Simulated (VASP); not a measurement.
# HfSiO4 (P4mm) in VASP: single point with PBE

Aim: the single point of HfSiO4 with PBE.

Program: VASP 6.6.1. These are calculated values, not measurements. Logs are shortened: lines on timing, memory, paths and dates and some standing lists are left out, and cuts for length are marked.

### Step 1. The cell of the first run

The structure is tetragonal, space group P4mm (No. 99). Conventional cell: a = 4.053 Å, b = 4.053 Å, c = 4.271 Å, α = 90.00°, β = 90.00°, γ = 90.00°. Hf (site symmetry 4mm) has 16 O at 2.93 to 3.15 Å and 4 Si at 3.00 Å and 4 Hf at 4.05 Å within 4.1 Å. Si (site symmetry 4mm) has 4 O at 1.69 Å within 2.2 Å. Within 2.0 Å of O (site symmetry m) lie 3 O at 1.49 to 1.81 Å and 1 Si at 1.69 Å.

The cell was generated, and may not be a known phase.

### Step 2. Single point, PBE

File INCAR:

```
PREC = Accurate
ENCUT = 520
EDIFF = 1E-6
ISMEAR = 0
SIGMA = 0.1
LREAL = F
LASPH = T
NELM = 80
ALGO = Normal
ISIF = 2
LWAVE = F
LCHARG = F
GGA = PE
NBANDS = 28
```

File KPOINTS:

```
regular mesh
0
Gamma
  4 4 4
```

File POSCAR:

```
HfSiO4
1.0
    4.0528391800      0.0000000000      0.0000000000
    0.0000000000      4.0528391800      0.0000000000
    0.0000000000      0.0000000000      4.2712042900
Hf Si O
1 1 4
Direct
    0.5000000000      0.5000000000      0.5582156700
    0.0000000000      0.0000000000      0.7634069700
    0.3162452200      0.0000000000      0.0203691800
    0.6837547800      0.0000000000      0.0203691800
    0.0000000000      0.3162452200      0.0203691800
    0.0000000000      0.6837547800      0.0203691800
```

Potentials or basis: VASP PAW PBE potentials, release 64 (Hf_pv, Si, O).

The run is started by

```console
$ cat potpaw_PBE.64/Hf_pv/POTCAR potpaw_PBE.64/Si/POTCAR potpaw_PBE.64/O/POTCAR > POTCAR
$ mpirun -np 1 vasp_std > vasp.out
```

OUTCAR:

```text
PREC = Accurate
   ENCUT = 520
   EDIFF = 1E-6
   ISMEAR = 0
   LREAL = F
   LASPH = T
   NELM = 80
   ISIF = 2
   GGA = PE

 ion  position               nearest neighbor table
   1  0.500  0.500  0.558-   2 3.00   2 3.00   2 3.00   2 3.00
   2  0.000  0.000  0.763-   3 1.69   4 1.69   5 1.69   6 1.69   1 3.00   1 3.00   1 3.00   1 3.00

   3  0.316  0.000  0.020-   4 1.49   2 1.69   5 1.81   6 1.81
   4  0.684  0.000  0.020-   3 1.49   2 1.69   5 1.81   6 1.81
   5  0.000  0.316  0.020-   6 1.49   2 1.69   4 1.81   3 1.81
   6  0.000  0.684  0.020-   5 1.49   2 1.69   4 1.81   3 1.81

  LATTYP: Found a simple tetragonal cell.
 ALAT       =     4.0528391800
 C/A-ratio  =     1.0538795398

  Lattice vectors:

 A1 = (   4.0528391800,   0.0000000000,   0.0000000000)
 A2 = (   0.0000000000,   4.0528391800,   0.0000000000)
 A3 = (   0.0000000000,   0.0000000000,   4.2712042900)

Analysis of symmetry for initial positions (statically):
=====================================================================
 Subroutine PRICEL returns:
 Original cell was already a primitive cell.

 Routine SETGRP: Setting up the symmetry group for a
 simple tetragonal supercell.

 Subroutine GETGRP returns: Found  8 space group operations
 (whereof  8 operations were pure point group operations)
 out of a pool of 16 trial point group operations.

The static configuration has the point symmetry C_4v.

Analysis of symmetry for dynamics (positions and initial velocities):
=====================================================================
 Subroutine PRICEL returns:
 Original cell was already a primitive cell.

 Routine SETGRP: Setting up the symmetry group for a
 simple tetragonal supercell.

 Subroutine GETGRP returns: Found  8 space group operations
 (whereof  8 operations were pure point group operations)
 out of a pool of 16 trial point group operations.

The dynamic configuration has the point symmetry C_4v.

 Subroutine INISYM returns: Found  8 space group operations
 (whereof  8 operations are pure point group operations),
 and found     1 'primitive' translations

----------------------------------------------------------------------------------------

                                     Primitive cell

  volume of cell :      70.1567

  direct lattice vectors                    reciprocal lattice vectors
     4.052839180  0.000000000  0.000000000     0.246740607  0.000000000  0.000000000
     0.000000000  4.052839180  0.000000000     0.000000000  0.246740607  0.000000000
     0.000000000  0.000000000  4.271204290     0.000000000  0.000000000  0.234126006

  length of vectors
     4.052839180  4.052839180  4.271204290     0.246740607  0.246740607  0.234126006

  position of ions in fractional coordinates (direct lattice)
     0.500000000  0.500000000  0.558215670
     0.000000000  0.000000000  0.763406970
     0.316245220  0.000000000  0.020369180
     0.683754780  0.000000000  0.020369180
     0.000000000  0.316245220  0.020369180
     0.000000000  0.683754780  0.020369180

  ion indices of the primitive-cell ions
   primitive index   ion index
                 1           1
                 2           2
                 3           3
                 4           4
                 5           5
                 6           6

----------------------------------------------------------------------------------------

 KPOINTS: regular mesh

Automatic generation of k-mesh.
 Grid dimensions read from file:
 generate k-points for:    4    4    4

 Generating k-lattice:

  Cartesian coordinates                     Fractional coordinates (reciprocal lattice)
     0.061685152  0.000000000  0.000000000     0.250000000  0.000000000  0.000000000
     0.000000000  0.061685152  0.000000000     0.000000000  0.250000000  0.000000000
     0.000000000  0.000000000  0.058531501     0.000000000  0.000000000  0.250000000

  Length of vectors
     0.061685152  0.061685152  0.058531501

  Shift w.r.t. Gamma in fractional coordinates (k-lattice)
     0.000000000  0.000000000  0.000000000

 Subroutine IBZKPT returns following result:
 ===========================================

 Found     18 irreducible k-points:

 Following reciprocal coordinates:
            Coordinates               Weight
  0.000000  0.000000  0.000000      1.000000
  0.250000  0.000000  0.000000      4.000000
  0.500000  0.000000  0.000000      2.000000
  0.250000  0.250000  0.000000      4.000000
  0.500000  0.250000  0.000000      4.000000
  0.500000  0.500000  0.000000      1.000000
[... 10 lines left out ...]
  0.500000  0.250000  0.500000      4.000000
  0.500000  0.500000  0.500000      1.000000
   k-points           NKPTS =     18   k-points in BZ     NKDIM =     18   number of bands    NBANDS=     28
   number of dos      NEDOS =    301   number of ions     NIONS =      6
   total plane-waves  NPLWV =  28800
   dimension x,y,z NGX =    30 NGY =   30 NGZ =   32
   dimension x,y,z NGXF=    60 NGYF=   60 NGZF=   64
   ions per type =               1   1   4
   NGX,Y,Z   is equivalent  to a cutoff of  12.31, 12.31, 12.46 a.u.
   NGXF,Y,Z  is equivalent  to a cutoff of  24.61, 24.61, 24.91 a.u.
 SYSTEM =  unknown system
   PREC   = accura    normal or accurate (medium, high low for compatibility)
   ISTART =      0    job   : 0-new  1-cont  2-samecut
   ICHARG =      2    charge: 1-file 2-atom 10-const
   ISPIN  =      1    spin polarized calculation?
   LNONCOLLINEAR =      F non collinear calculations
   LSORBIT =      F    spin-orbit coupling
   LASPH  =      T    aspherical Exc in radial PAW
   ENCUT  =  520.0 eV  38.22 Ry    6.18 a.u.   7.54  7.54  7.94*2*pi/ulx,y,z
   NELM   =     80;   NELMIN=  2; NELMDL= -5     # of ELM steps
   EDIFF  = 0.1E-05   stopping-criterion for ELM
   LREAL  =      F    real-space projection
   EDIFFG = 0.1E-04   stopping-criterion for IOM
   NSW    =      0    number of steps for IOM
   IBRION =     -1    ionic relax: 0-MD 1-quasi-New 2-CG
   NFREE  =      0    steps in history (QN), initial steepest desc. (CG)
   ISIF   =      2    stress and relaxation
   ISYM   =      2    0-nonsym 1-usesym 2-fastsym
   POTIM  = 0.5000    time-step for ionic-motion
   TEBEG  =    0.0;   TEEND  =   0.0 temperature during run
   PSTRESS=    0.0 pullay stress
   NELECT =      38.0000    total number of electrons
   NUPDOWN=      -1.0000    fix difference up-down
   EMIN   =  10.00;   EMAX   =-10.00  energy-range for DOS
   EFERMI =   0.00;   METHOD = LEGACY
   ISMEAR =     0;   SIGMA  =   0.10  broadening in eV -4-tet -1-fermi 0-gaus
   EFERMI_NEDOS =   21; number of points for ismear=-14 and -15
   IALGO  =     38    algorithm
   IMIX   =      4    mixing-type and parameters
     AMIX     =   0.40;   BMIX     =  1.00
     AMIX_MAG =   1.60;   BMIX_MAG =  1.00
  volume/ion in A,a.u.               =      11.69        78.91
  Fermi-wavevector in a.u.,A,eV,Ry     =   1.334483  2.521807 24.229861  1.780845
  Thomas-Fermi vector in A             =   2.463261
   LORBIT       =      0    0 simple, 1 ext, 2 COOP (PROOUT), +10 PAW based schemes
   GGA     = PE    functional components
   LHFCALC =     F    Hartree Fock is set to
   AEXX    =    0.0000 exact exchange contribution
   IVDW    =     0    specifies the selected vdW correction
   LEPSILON=     F    determine dielectric tensor
   LRPA    =     F    only Hartree local field effects (RPA)
 non-spin polarized calculation
 Gauss-broadening in eV      SIGMA  =   0.10
  energy-cutoff  :      520.00
  volume of cell :       70.16
 maximum number of plane-waves:      1920
   NGX = 15   NGY = 15   NGZ = 15

 number of electron      37.9999987 magnetization

 Free energy of the ion-electron system (eV)
  ---------------------------------------------------
  ext. energy  EPLUGINS =         0.00000000
  ---------------------------------------------------
  free energy    TOTEN  =       -27.79120932 eV

  energy without entropy =      -27.78080097  energy(sigma->0) =      -27.78600515

 E-fermi :   6.3845     XC(G=0): -10.9799

 val. band max:        6.3146163578   @ k =   0.2500   0.2500   0.2500
 cond. band min:       6.4443580546   @ k =   0.5000   0.0000   0.2500
 fundamental gap:      0.1297416968
 Fermi energy:         6.3844513962

 k-point     1 :       0.0000    0.0000    0.0000
  band No.  band energies     occupation
      1     -26.7840      2.00000
      2     -26.3357      2.00000
      3     -26.3357      2.00000
      4     -19.6729      2.00000
      5     -15.7577      2.00000
      6     -12.8470      2.00000
[... 20 lines left out ...]
     27       9.9657      0.00000
     28      10.1237      0.00000

 k-point     2 :       0.2500    0.0000    0.0000
  band No.  band energies     occupation
      1     -26.7822      2.00000
      2     -26.3526      2.00000
      3     -26.3343      2.00000
      4     -19.3517      2.00000
      5     -16.5588      2.00000
      6     -12.8137      2.00000
[... 20 lines left out ...]
     27      11.7431      0.00000
     28      12.7751      0.00000

 k-point     3 :       0.5000    0.0000    0.0000
  band No.  band energies     occupation
      1     -26.7804      2.00000
      2     -26.3694      2.00000
      3     -26.3328      2.00000
      4     -18.8011      2.00000
      5     -17.4911      2.00000
      6     -12.7799      2.00000
[... 20 lines left out ...]
     27      12.4965      0.00000
     28      14.4209      0.00000

 k-point     4 :       0.2500    0.2500    0.0000
  band No.  band energies     occupation
      1     -26.7805      2.00000
      2     -26.3512      2.00000
      3     -26.3501      2.00000
      4     -19.0165      2.00000
      5     -16.8106      2.00000
      6     -14.6194      2.00000
[... 392 lines left out ...]
     27      10.4359      0.00000
     28      11.0547      0.00000

 k-point    17 :       0.5000    0.2500    0.5000
  band No.  band energies     occupation
      1     -26.7945      2.00000
      2     -26.3624      2.00000
      3     -26.3459      2.00000
      4     -18.4019      2.00000
      5     -17.4487      2.00000
      6     -15.2035      2.00000
[... 20 lines left out ...]
     27      11.1007      0.00000
     28      11.6893      0.00000

 k-point    18 :       0.5000    0.5000    0.5000
  band No.  band energies     occupation
      1     -26.7917      2.00000
      2     -26.3604      2.00000
      3     -26.3604      2.00000
      4     -17.4413      2.00000
      5     -17.4413      2.00000
      6     -16.8991      2.00000
[... 20 lines left out ...]
     27      10.0931      0.00000
     28      11.6797      0.00000

------------------------ aborting loop because EDIFF is reached ----------------------------------------

  FORCE on cell =-STRESS in cart. coord.  units (eV):
  Direction    XX          YY          ZZ          XY          YZ          ZX
  --------------------------------------------------------------------------------------
  -------------------------------------------------------------------------------------
  Total       25.5787530     25.5787530      7.0348449      0.0000000      0.0000000      0.0000000
  in kB      584.1452705    584.1452705    160.6556578      0.0000000      0.0000000      0.0000000
  external PRESSURE =     442.9820663 kB  Pullay stress =       0.0000000 kB

 VOLUME and BASIS-vectors are now :
 -----------------------------------------------------------------------------
  energy-cutoff  :      520.00
  volume of cell :       70.16
      direct lattice vectors                 reciprocal lattice vectors
     4.052839180  0.000000000  0.000000000     0.246740607  0.000000000  0.000000000
     0.000000000  4.052839180  0.000000000     0.000000000  0.246740607  0.000000000
     0.000000000  0.000000000  4.271204290     0.000000000  0.000000000  0.234126006

 POSITION                                       TOTAL-FORCE (eV/Angst)
 -----------------------------------------------------------------------------------
      2.02642      2.02642      2.38425        -0.000000     -0.000000     -0.562892
      0.00000      0.00000      3.26067         0.000000      0.000000     -6.586537
      1.28169      0.00000      0.08700         3.843414      0.000000      1.787357
      2.77115      0.00000      0.08700        -3.843414      0.000000      1.787357
      0.00000      1.28169      0.08700        -0.000000      3.843414      1.787357
      0.00000      2.77115      0.08700         0.000000     -3.843414      1.787357
 -----------------------------------------------------------------------------------
    total drift:                               -0.000000     -0.000000      0.000610

  FREE ENERGIE OF THE ION-ELECTRON SYSTEM (eV)
  ---------------------------------------------------
  free  energy   TOTEN  =       -27.7912093191 eV

  energy  without entropy=      -27.7808009717  energy(sigma->0) =      -27.78600515
```

Wall time 42 s (1 thread of Intel Xeon 8259CL, shared host); peak memory 0.19 GiB.

Results:

| Item | Value |
| --- | --- |
| Free energy | -27.7912 eV |
| Pressure | 44.3 GPa |
| Largest force | 6.587 eV/Å |
| Band gap on the k mesh | zero (bands 19 and 20 overlap by 1.18 eV) |

Forces on the atoms (eV/Å):
```
Hf   0.000  0.000 -0.563
Si   0.000  0.000 -6.587
O    3.843  0.000  1.787
O   -3.843  0.000  1.787
O    0.000  3.843  1.787
O    0.000 -3.843  1.787
```

Levels at points of the mesh, in eV from the Fermi level:
```tsv
k point	band 15	band 16	band 17	band 18	band 19	band 20	band 21	band 22	band 23	band 24
(0.00, 0.00, 0.00)	-4.55	-4.55	-3.75	-0.98	-0.65	1.06	1.07	1.07	1.46	2.11
(0.50, 0.00, 0.00)	-4.11	-3.09	-2.60	-2.44	-0.46	-0.30	0.28	0.77	1.42	1.89
(0.50, 0.50, 0.00)	-3.02	-2.32	-1.90	-1.47	-1.47	0.17	0.54	0.54	1.51	1.51
(0.00, 0.00, 0.50)	-4.73	-3.88	-3.21	0.33	0.75	1.00	1.00	1.46	1.50	2.55
(0.50, 0.00, 0.50)	-3.92	-2.52	-1.43	-0.89	-0.51	0.21	0.40	1.37	1.52	1.55
(0.50, 0.50, 0.50)	-2.46	-1.96	-1.68	-1.68	-1.55	0.51	0.81	0.81	1.26	1.96
```

Caveat: the k points lie up to 0.39 Å⁻¹ apart, too coarse for converged energies and pressures of a metal; spin-orbit coupling is left out, which moves the levels of the heavy elements; forces of over 1 eV/Å act on the atoms, so gaps and moduli don't describe the material at rest.

The gap in the log of VASP goes by the Fermi energy; the results here count the filled bands.